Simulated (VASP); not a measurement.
# GdO (F-43m) in VASP: further runs, part 2 of 2

VASP 6.6.1.

### 4 Single point, PBE0, collinear spin, ferromagnetic start

This run uses another cell than the first one, of 20.47 Å³/atom.

Contents of POSCAR:

```
GdO
1.0
    0.0000000000      2.7355303903      2.7355303903
    2.7355303903      0.0000000000      2.7355303903
    2.7355303903      2.7355303903      0.0000000000
Gd O
1 1
Direct
    0.0000000000      0.0000000000      0.0000000000
    0.7500000000      0.7500000000      0.7500000000
```

Contents of INCAR.step1:

```
SYSTEM = GdO
  PREC = Accurate
  ENCUT = 520
  EDIFF = 1E-5
  ISMEAR = -1
  SIGMA = 0.05
  LREAL = .FALSE.
  LASPH = .TRUE.
  NELM = 150
  ALGO = Normal
  ISIF = 2
  LWAVE = .TRUE.
  LCHARG = .FALSE.
  ISPIN = 2
  MAGMOM = 7 0
  LORBIT = 11
  LMAXMIX = 6
  GGA = PE
  NBANDS = 23
```

Contents of INCAR.step2:

```
SYSTEM = GdO
  PREC = Accurate
  ENCUT = 520
  EDIFF = 1E-7
  ISMEAR = -1
  SIGMA = 0.05
  LREAL = .FALSE.
  LASPH = .TRUE.
  NELM = 150
  ALGO = Normal
  ISIF = 2
  LWAVE = .FALSE.
  LCHARG = .FALSE.
  ISPIN = 2
  MAGMOM = 7 0
  LORBIT = 11
  LMAXMIX = 6
  GGA = PE
  LHFCALC = .TRUE.
  AEXX = 0.25
  PRECFOCK = Normal
  ISTART = 1
  NBANDS = 23
```

Contents of KPOINTS:

```
regular mesh
0
G
  4 4 4
  0 0 0
```

Launch:

```console
cat potpaw_PBE.64/Gd/POTCAR potpaw_PBE.64/O/POTCAR > POTCAR
cp INCAR.step1 INCAR
mpirun -np 1 vasp_std > vasp.out
cp INCAR.step2 INCAR
mpirun -np 1 vasp_std > vasp.out
```

Run time: 60 min. Hardware: 1 thread of Intel Xeon 8259CL, shared host; peak memory 0.22 GiB.

Results (log left out):

| Item | Value |
| --- | --- |
| Free energy | -38.4369 eV |
| Pressure | -5.8 GPa |
| Band gap on the k mesh | zero (filled and empty bands overlap) |
| Net moment | 7.97 μB per cell |
| Site moments | Gd +7.06; O +0.03 μB |
| Valence electrons inside the program's atomic spheres | Gd 15.11; O 5.03 |

Levels at points of the mesh, in eV from the Fermi level:
Spin up:
| k point | band 12 | band 13 | band 14 | band 15 | band 16 | band 17 | band 18 | band 19 | band 20 | band 21 |
| --- | --- | --- | --- | --- | --- | --- | --- | --- | --- | --- |
| (0.00, 0.00, 0.00) | -8.65 | -6.48 | -6.48 | -6.48 | -2.98 | 3.86 | 3.86 | 5.61 | 5.61 | 5.61 |
| (0.50, 0.00, 0.00) | -8.64 | -6.40 | -6.08 | -6.08 | -0.06 | 3.66 | 3.66 | 3.91 | 5.67 | 5.67 |
| (0.50, 0.50, 0.00) | -8.66 | -7.03 | -5.40 | -5.40 | -1.45 | 2.18 | 5.44 | 5.64 | 5.64 | 8.23 |
Spin down:
```tsv
k point	band 5	band 6	band 7	band 8	band 9	band 10	band 11	band 12
(0.00, 0.00, 0.00)	-21.60	-6.34	-6.34	-6.34	-0.74	4.09	4.09	4.09
(0.50, 0.00, 0.00)	-20.21	-5.98	-5.94	-5.94	2.65	3.64	3.96	3.96
(0.50, 0.50, 0.00)	-19.85	-6.89	-5.26	-5.26	2.18	2.70	4.15	4.22
```

Caveat: the k points lie up to 0.50 Å⁻¹ apart, too coarse for converged energies and pressures of a metal; the PAW data sets were made with another functional, which shifts forces and pressure a little; spin-orbit coupling is left out, which moves the levels of the heavy elements; a cell with one magnetic atom can't hold antiferromagnetic order, which such compounds often take. The state reached can hang on the start; a lower one may exist.

### 5 Single point, PBE

This run uses another cell than the first one, of 19.68 Å³/atom.

Contents of INCAR:

```
PREC = Accurate ; ENCUT = 800
EDIFF = 1E-6 ; ISMEAR = -1
SIGMA = 0.05 ; LREAL = False
LASPH = True ; NELM = 300
ALGO = All ; ISIF = 2
LWAVE = False ; LCHARG = True
GGA = PE ; LVHAR = True
NBANDS = 19 ; GGA_COMPAT = False
LMAXMIX = 6 ; ISEARCH = 1
KPAR = 4
```

Contents of KPOINTS:

```
regular mesh
0
Gamma
  9 9 9
```

Contents of POSCAR:

```
GdO
1.0
    0.0000000000      2.7000000000      2.7000000000
    2.7000000000      0.0000000000      2.7000000000
    2.7000000000      2.7000000000      0.0000000000
Gd O
1 1
Direct
    0.0000000000      0.0000000000      0.0000000000
    0.7500000000      0.7500000000      0.7500000000
```

Potentials or basis: VASP PAW PBE potentials, release 64 (Gd, O).

Launch:

```console
cat potpaw_PBE.64/Gd/POTCAR potpaw_PBE.64/O/POTCAR > POTCAR
mpirun -np 4 vasp_std > vasp.out
```

OUTCAR:

```text
PREC = Accurate
   ENCUT = 800
   EDIFF = 1E-6
   ISMEAR = -1
   LREAL = False
   LASPH = True
   NELM = 300
   ISIF = 2
   GGA = PE

 ion  position               nearest neighbor table
   1  0.000  0.000  0.000-   2 2.34   2 2.34   2 2.34   2 2.34
   2  0.750  0.750  0.750-   1 2.34   1 2.34   1 2.34   1 2.34

  LATTYP: Found a face centered cubic cell.
 ALAT       =     5.4000000000

  Lattice vectors:

 A1 = (   0.0000000000,   2.7000000000,   2.7000000000)
 A2 = (   2.7000000000,   0.0000000000,   2.7000000000)
 A3 = (   2.7000000000,   2.7000000000,   0.0000000000)

Analysis of symmetry for initial positions (statically):
=====================================================================
 Subroutine PRICEL returns:
 Original cell was already a primitive cell.

 Routine SETGRP: Setting up the symmetry group for a
 face centered cubic supercell.

 Subroutine GETGRP returns: Found 24 space group operations
 (whereof 24 operations were pure point group operations)
 out of a pool of 48 trial point group operations.

The static configuration has the point symmetry T_d .

Analysis of symmetry for dynamics (positions and initial velocities):
=====================================================================
 Subroutine PRICEL returns:
 Original cell was already a primitive cell.

 Routine SETGRP: Setting up the symmetry group for a
 face centered cubic supercell.

 Subroutine GETGRP returns: Found 24 space group operations
 (whereof 24 operations were pure point group operations)
 out of a pool of 48 trial point group operations.

The dynamic configuration has the point symmetry T_d .

 Subroutine INISYM returns: Found 24 space group operations
 (whereof 24 operations are pure point group operations),
 and found     1 'primitive' translations

----------------------------------------------------------------------------------------

[... 101 lines left out ...]
   TEBEG  =    0.0;   TEEND  =   0.0 temperature during run
   PSTRESS=    0.0 pullay stress
   NELECT =      24.0000    total number of electrons
   NUPDOWN=      -1.0000    fix difference up-down
   EMIN   =  10.00;   EMAX   =-10.00  energy-range for DOS
   EFERMI =   0.00;   METHOD = LEGACY
   ISMEAR =    -1;   SIGMA  =   0.05  broadening in eV -4-tet -1-fermi 0-gaus
   EFERMI_NEDOS =   21; number of points for ismear=-14 and -15
   IALGO  =     58    algorithm
   IMIX   =      4    mixing-type and parameters
     AMIX     =   0.40;   BMIX     =  1.00
     AMIX_MAG =   1.60;   BMIX_MAG =  1.00
  volume/ion in A,a.u.               =      19.68       132.83
  Fermi-wavevector in a.u.,A,eV,Ry     =   1.388156  2.623234 26.218100  1.926976
  Thomas-Fermi vector in A             =   2.512309
   LORBIT       =      0    0 simple, 1 ext, 2 COOP (PROOUT), +10 PAW based schemes
   GGA     = PE    functional components
   LHFCALC =     F    Hartree Fock is set to
   AEXX    =    0.0000 exact exchange contribution
   IVDW    =     0    specifies the selected vdW correction
   LEPSILON=     F    determine dielectric tensor
   LRPA    =     F    only Hartree local field effects (RPA)
 non-spin polarized calculation
  energy-cutoff  :      800.00
  volume of cell :       39.37
 maximum number of plane-waves:      2085
   NGX = 17   NGY = 17   NGZ = 17

 number of electron      23.9999996 magnetization

 Free energy of the ion-electron system (eV)
  ---------------------------------------------------
  ext. energy  EPLUGINS =         0.00000000
  ---------------------------------------------------
  free energy    TOTEN  =       -15.02424426 eV

  energy without entropy =      -14.75076137  energy(sigma->0) =      -14.88750282

 E-fermi :   3.4900     XC(G=0): -10.0376

 val. band max:        3.4895976452   @ k =  -0.4444   0.1111   0.0000
 cond. band min:       3.4969744620   @ k =  -0.4444   0.1111   0.0000
 fundamental gap:      0.0073768167
 Fermi energy:         3.4900162077

 k-point     1 :       0.0000    0.0000    0.0000
  band No.  band energies     occupation
      1     -38.7667      2.00000
      2     -16.6261      2.00000
      3     -16.6261      2.00000
      4     -16.6261      2.00000
      5     -15.4445      2.00000
      6      -1.5987      2.00000
[... 505 lines left out ...]
      6      -2.1557      2.00000
[... 11 lines left out ...]
     18       9.4213      0.00000
     19       9.9597      0.00000

 [... further k-points ...]
[... 5 lines left out ...]
  --------------------------------------------------------------------------------------
  -------------------------------------------------------------------------------------
  Total       -1.0784388     -1.0784388     -1.0784388      0.0000000      0.0000000      0.0000000
  in kB      -43.8919439    -43.8919439    -43.8919439      0.0000000      0.0000000      0.0000000
  external PRESSURE =     -43.8919439 kB  Pullay stress =       0.0000000 kB

 VOLUME and BASIS-vectors are now :
 -----------------------------------------------------------------------------
  energy-cutoff  :      800.00
  volume of cell :       39.37
      direct lattice vectors                 reciprocal lattice vectors
     0.000000000  2.700000000  2.700000000    -0.185185185  0.185185185  0.185185185
     2.700000000  0.000000000  2.700000000     0.185185185 -0.185185185  0.185185185
     2.700000000  2.700000000  0.000000000     0.185185185  0.185185185 -0.185185185

 POSITION                                       TOTAL-FORCE (eV/Angst)
 -----------------------------------------------------------------------------------
      0.00000      0.00000      0.00000        -0.000000     -0.000000     -0.000000
      4.05000      4.05000      4.05000         0.000000      0.000000      0.000000
 -----------------------------------------------------------------------------------
    total drift:                                0.000000      0.000000      0.000000

  FREE ENERGIE OF THE ION-ELECTRON SYSTEM (eV)
  ---------------------------------------------------
  free  energy   TOTEN  =       -15.0242442594 eV

  energy  without entropy=      -14.7508036822  energy(sigma->0) =      -14.88752397
```

OSZICAR:

```text
N       E                     dE             d eps       ncg     rms           ort
DAV:   1     0.185289940321E+03    0.18529E+03   -0.13619E+04   665   0.103E+04
DAV:   2     0.192524268909E+02   -0.16604E+03   -0.15163E+03   665   0.481E+02
DAV:   3    -0.144023443464E+02   -0.33655E+02   -0.32392E+02   665   0.197E+02
[... 45 lines left out ...]
CGA:  49    -0.150242379637E+02   -0.10679E-05   -0.10744E-05   665   0.614E-05   0.194E-06
CGA:  50    -0.150242398940E+02   -0.19304E-05   -0.19222E-05   665   0.302E-05  -0.484E-06
CGA:  51    -0.150242411830E+02   -0.12889E-05   -0.12838E-05   665   0.594E-05   0.984E-07
CGA:  52    -0.150242426512E+02   -0.14682E-05   -0.14225E-05   665   0.384E-05  -0.413E-06
CGA:  53    -0.150242436985E+02   -0.10473E-05   -0.10495E-05   665   0.227E-05   0.200E-06
CGA:  54    -0.150242442594E+02   -0.56089E-06   -0.54327E-06   665   0.195E-05  -0.131E-06
   1 F= -.15024244E+02 E0= -.14887524E+02  d E =-.273441E+00
```

Wall time 82 s (4 MPI ranks of Intel Xeon Platinum 8259CL at 2.50GHz (Skylake/Cascade Lake), shared host); peak memory 0.29 GiB.

Results:

| Property | Result |
| --- | --- |
| Free energy | -15.0242 eV |
| Pressure | -4.4 GPa |
| Band gap on the k mesh | zero (bands 12 and 13 overlap by 0.04 eV) |

Levels at points of the mesh, in eV from the Fermi level:
```csv
k point,band 8,band 9,band 10,band 11,band 12,band 13,band 14,band 15,band 16,band 17
"(0.00, 0.00, 0.00)",-5.09,-1.61,-0.07,-0.07,-0.07,0.11,0.11,0.11,0.38,4.16
```

Caveat: the cell stands under tension; spin-orbit coupling is left out, which moves the levels of the heavy elements; the run has no spin polarisation; semilocal functionals describe open f shells poorly, which spoils levels, moments and volumes. With open d or f shells a metallic result of PBE can be an artefact of self-interaction; +U or a hybrid may open a gap.

### 6 Overview

| level | spin | cell | k mesh | cutoff (eV) | grid for exact exchange (PRECFOCK) | share of exact exchange | screening parameter | second try | gap on the mesh (eV) | pressure (GPa) | moment (μB) |
| --- | --- | --- | --- | --- | --- | --- | --- | --- | --- | --- | --- |
| PBEsol-based screened hybrid with 25 % exact exchange | collinear, ferromagnetic start | a = 3.760 Å, angles 60.0°, 2 atoms | 5 × 5 × 5 | 520 | Normal | 0.25 | 0.207 1/Å | - | none | 0.2 | 7.98 |
| PBE0 | collinear, ferromagnetic start | a = 3.844 Å, angles 60.0°, 2 atoms | 4 × 4 × 4 | 520 | Normal | 0.25 | - | - | none | -4.1 | 7.97 |
| PBE0 | collinear, ferromagnetic start | a = 3.869 Å, angles 60.0°, 2 atoms | 4 × 4 × 4 | 520 | Normal | 0.25 | - | - | none | -5.8 | 7.97 |
| PBE | off | a = 3.818 Å, angles 60.0°, 2 atoms | 9 × 9 × 9 | 800 | - | - | - | not_converged | none | -4.4 | - |

Alike in all rows: task single point; potentials or basis VASP PAW PBE potentials, release 64 (Gd, O); smearing fermi-dirac 0.05 eV.

Caveats: some runs use coarse meshes; spin-orbit coupling is left out, which moves the levels of the heavy elements; the PAW data sets were made with another functional, which shifts forces and pressure a little (at least some runs); a cell with one magnetic atom can't hold antiferromagnetic order, which such compounds often take (at least some runs); the cell stands under tension (at least some runs); semilocal functionals describe open f shells poorly, which spoils levels, moments and volumes (at least some runs).

Absolute energies hang on the potentials; compare differences alone.

The gap in the log of VASP goes by the Fermi energy; the results here count the filled bands.